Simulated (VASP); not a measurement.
Set up this calculation in VASP 6.6.1, as the native input.

* Task: single point
* Functional: PBE
* Potentials or basis: VASP PAW PBE potentials, release 64 (Tm_3, B, F), 4f in core
* Cutoff: 600 eV
* k mesh: 6 × 6 × 4
* Occupations: gaussian, width 0.1 eV
* Spin: no spin polarisation
* Dipole correction: no
* Mended: yes
* Further INCAR settings: ALGO = Normal; EDIFF = 1e-06; NBANDS = 26

The structure of Tm3BF lies in POSCAR:

```
Tm3BF
1.0
    5.0967066500      0.0000000000      0.0000000000
   -2.5483533200      4.4138774300      0.0000000000
    0.0000000000      0.0000000000      4.8827667900
Tm B F
3 1 1
Direct
    0.5000000000      0.0000000000      0.0000000000
    0.0000000000      0.5000000000      0.0000000000
    0.5000000000      0.5000000000      0.0000000000
    0.0000000000      0.0000000000      0.5000000000
    0.0000000000      0.0000000000      0.0000000000
```

The cell was built from a structure type or drawn by symmetry, and may not be a known phase.

One way to write it, as run:

INCAR

```
ALGO     = Normal         # electronic algorithm
EDIFF    = 1E-6           # SCF threshold, eV
ENCUT    = 600            # plane-wave cutoff, eV
GGA      = PE             # functional
GGA_COMPAT= False        
ISIF     = 2              # what is computed and relaxed
ISMEAR   = 0              # smearing method
LASPH    = True           # aspherical terms in the spheres
LCHARG   = True           # write CHGCAR
LELF     = True           # ELF
LMAXMIX  = 6              # l up to which the mixer works
LREAL    = False          # projectors in reciprocal space
LVHAR    = True         
LWAVE    = False          # write WAVECAR
NBANDS   = 26             # bands
NELM     = 200            # most SCF steps
PREC     = Accurate       # precision mode
SIGMA    = 0.1            # smearing width, eV
```

KPOINTS

```
k-points
0
Gamma
  6 6 4
```

Potentials or basis: VASP PAW PBE potentials, release 64 (Tm_3, B, F), 4f in core.

Launch:

```sh
$ cat potpaw_PBE.64/Tm_3/POTCAR potpaw_PBE.64/B/POTCAR potpaw_PBE.64/F/POTCAR > POTCAR
$ mpirun -np 1 vasp_std > vasp.out
```

It gave:

| Item | Value |
| --- | --- |
| Pressure | 11.2 GPa |
| Band gap on the k mesh | zero (an odd number of electrons rules out a gap without spin polarisation) |

Caveat: the cell stands under pressure; spin-orbit coupling is left out, which moves the levels of the heavy elements; the 4f electrons are frozen in the core, so they carry no moment and show no levels; an odd number of electrons without spin polarisation forces a metal; a magnetic or distorted state may lie lower; the run has no spin polarisation.

Wall time 67 s on 1 thread of Intel(R) Xeon(R) Platinum 8488C (Sapphire Rapids) (shared host), peak memory 0.29 GiB.
